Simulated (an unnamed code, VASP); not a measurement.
## One calculation of SnGe2, two programs

The input INCAR:

```
PREC = Accurate ; ENCUT = 600
EDIFF = 1E-6 ; ISMEAR = 0
SIGMA = 0.1 ; LREAL = F
LASPH = T ; NELM = 60
ALGO = Normal ; ISIF = 3
LWAVE = F ; LCHARG = F
GGA = PE ; IBRION = 2
NSW = 100 ; EDIFFG = -0.01
```

The input KPOINTS:

```
Automatic mesh
0
Gamma
  12 12 12
```

The input POSCAR:

```
SnGe2
1.0
    4.1350578784      0.0000000000      0.0000000000
    0.0000000000      4.1350578784      0.0000000000
    0.0000000000      0.0000000000      4.3109047332
Sn Ge
1 2
Direct
    0.5000000000      0.5000000000      0.0000000000
    0.0000000000      0.5000000000      0.5000000000
    0.5000000000      0.0000000000      0.5000000000
```

Input for the unnamed code:

```yaml
crystal:
  lattice:
    - [4.1350578784, 0.0, 0.0]
    - [0.0, 4.1350578784, 0.0]
    - [0.0, 0.0, 4.3109047332]
  atoms:
    - { symbol: Sn, position: [0.5, 0.5, 0.0] }
    - { symbol: Ge, position: [0.0, 0.5, 0.5] }
    - { symbol: Ge, position: [0.5, 0.0, 0.5] }
basis:
  ecutwfc: 420
kpoints:
  mp_grid: { grid: [12, 12, 12] }
hamiltonian:
  xc: pbe
scf:
  occupations: { method: gaussian, width: 0.1 }
output:
  forces: true
  stress: true
  eigenvalues: true
relax:
  adjacent_minimum: "off"
  f_tol: 0.01
  max_steps: 80
  cell: { stress_tol: 0.05 }
```

Alike in both runs: task relaxation of cell and atoms; functional PBE; k mesh 12 × 12 × 12; occupations gaussian, width 0.1 eV; no spin polarisation.

|  | VASP | unnamed code |
| --- | --- | --- |
| version | VASP 6.6.1 | unnamed code |
| potentials or method | VASP PAW PBE potentials, release 64 (Sn_d, Ge_d) | scalar-relativistic, plane waves, PAW |
| plane-wave cutoff (eV) | 600 | 420 |
| valence electrons in the cell | 42 | 42 |

The unnamed code gave:

| Quantity | Value |
| --- | --- |
| gap on the k mesh at the Fermi level, each at its own relaxed structure (eV) | none |
| relaxed volume (Å³/atom) | 24.25 |
| relaxed length of the cell vector where the two differ most in proportion (Å) | 4.926 |

Task: What did VASP give for the same quantities?

Result: gap on the k mesh at the Fermi level, each at its own relaxed structure (eV): none; relaxed volume (Å³/atom): 24.25; relaxed length of the cell vector where the two differ most in proportion (Å): 4.917.

A gap of «none» marks a metal or a gap that the smearing closes.

Cost of the runs:

|  | unnamed code | VASP |
| --- | --- | --- |
| wall time | 6.8 min | not given |
| run on | 1 thread | 1 core |
| processor | Intel Xeon at 2.5 GHz (Skylake/Cascade Lake) | Intel Xeon Platinum 8488C (Sapphire Rapids) |
| launch command | `dft run input.yaml --threads 1 --pin off --max-ram 2560MiB --backend cpu --events-out ev --progress --plain --runs-dir out` | `mpirun -np 1 vasp_std > vasp.out` |

Each run was timed once on a host shared with other jobs, which can slow it. The unnamed code's time covers its whole relaxation, of 10 steps. The unnamed code was a development build. These times show the scale of the cost.
